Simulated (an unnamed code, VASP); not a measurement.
# Cd in VASP and in the unnamed code

```
Cd
1.0
     2.94112   -1.94385    0.00000
     2.94112    1.94385    0.00000
     0.00000    0.00000    7.92947
Cd
4
Direct
  0.85000 0.15000 0.11700
  0.65000 0.35000 0.61700
  0.15000 0.85000 0.88300
  0.35000 0.65000 0.38300
```

Alike in both runs: task single point; functional r2SCAN; k mesh 6 × 6 × 2; occupations gaussian, width 0.1 eV; no spin polarisation.

|  | VASP | unnamed code |
| --- | --- | --- |
| version | VASP 6.6.1 | unnamed code |
| potentials or method | VASP PAW PBE potentials, release 64 (Cd) | scalar-relativistic, plane waves, PAW |
| plane-wave cutoff (eV) | 520 | 500 |
| valence electrons in the cell | 48 | 80 |

The unnamed code gave:

- gap on the k mesh at the Fermi level (eV): none
- pressure (GPa): 19.1
- traceless stress, the component that is largest in VASP (GPa): 24.88
- rms of the force components (eV/Å): 4.210

Problem. Estimate VASP's values.

Solution. gap on the k mesh at the Fermi level (eV): none; pressure (GPa): 20.6; traceless stress, the component that is largest in VASP (GPa): 26.45; rms of the force components (eV/Å): 4.491.

VASP's potentials were made for PBE, not for r2SCAN. Atom by atom the forces differ by 0.281 eV/Å (rms over components). A gap of «none» marks a metal or a gap that the smearing closes. VASP's potentials hold 48 valence electrons a cell and the unnamed code's 80, so a difference there can come from the potentials and not from the codes.

The k mesh is coarse, so the values compare programs but aren't converged.
